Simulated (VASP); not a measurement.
Input of a VASP 6.6.1 run:

Contents of INCAR:

```
SYSTEM = MoC4
  PREC = Accurate
  ENCUT = 600
  EDIFF = 1E-6
  ISMEAR = 0
  SIGMA = 0.1
  LREAL = .FALSE.
  LASPH = .TRUE.
  NELM = 120
  ALGO = Normal
  ISIF = 2
  LWAVE = .FALSE.
  LCHARG = .FALSE.
  GGA = PE
  NBANDS = 23
  GGA_COMPAT = .FALSE.
```

Contents of KPOINTS:

```
Automatic mesh
0
G
  4 4 4
  0 0 0
```

POSCAR

```
MoC4
1.0
    4.0679798360      0.0000000000      0.0000000000
    0.0000000000      4.0679798360      0.0000000000
    0.0000000000      0.0000000000      4.0679798360
Mo C
1 4
Direct
    0.0000000000      0.0000000000      0.0000000000
    0.5000000000      0.0000000000      0.0000000000
    0.0000000000      0.5000000000      0.0000000000
    0.0000000000      0.0000000000      0.5000000000
    0.5000000000      0.5000000000      0.5000000000
```

Potentials or basis: VASP PAW PBE potentials, release 64 (Mo_sv, C).

Launch:

```bash
$ cat potpaw_PBE.64/Mo_sv/POTCAR potpaw_PBE.64/C/POTCAR > POTCAR
$ mpirun -np 1 vasp_std > vasp.out
```

Question: Estimate the band gap on the k mesh.

Answer: Zero (bands 15 and 16 overlap by 0.98 eV).

Question: Estimate the pressure.

Answer: -0.3 GPa.

Caveat: the k points lie up to 0.39 Å⁻¹ apart, too coarse for converged energies and pressures of a metal.

The PBE single point behind this (5 atoms in its input) took 23 s of wall time on one MPI rank of Intel Xeon (Emerald Rapids). The host was shared with other jobs.
